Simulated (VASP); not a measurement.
A run of VASP 6.6.1 is set up as follows.

File INCAR:

```
ALGO = Normal
EDIFF = 1E-6
ENCUT = 500
GGA = PE
GGA_COMPAT = False
ISIF = 2
ISMEAR = 0
LASPH = True
LCHARG = False
LREAL = False
LWAVE = False
NBANDS = 12
NELM = 120
PREC = Accurate
SIGMA = 0.1
```

The input KPOINTS:

```
k-points
0
Gamma
  6 6 6
```

File POSCAR:

```
SbS
1.0
    0.0000000000      3.1833404317      3.1833404317
    3.1833404317      0.0000000000      3.1833404317
    3.1833404317      3.1833404317      0.0000000000
Sb S
1 1
Direct
    0.5000000000      0.5000000000      0.5000000000
    0.7500000000      0.7500000000      0.7500000000
```

Potentials or basis: VASP PAW PBE potentials, release 64 (Sb, S).

Command:

```sh
$ cat potpaw_PBE.64/Sb/POTCAR potpaw_PBE.64/S/POTCAR > POTCAR
$ mpirun -np 1 vasp_std > vasp.out
```

Estimate the band gap on the k mesh.

zero (an odd number of electrons rules out a gap without spin polarisation).

What does it give for the pressure?

0.1 GPa.

Caveat: spin-orbit coupling is left out, which moves the levels of the heavy elements; an odd number of electrons without spin polarisation forces a metal; a magnetic or distorted state may lie lower.

The PBE single point behind this (2 atoms in its input) took 14 s of wall time on one MPI rank of Intel Xeon 8481C. The host was shared with other jobs, which can slow a run.
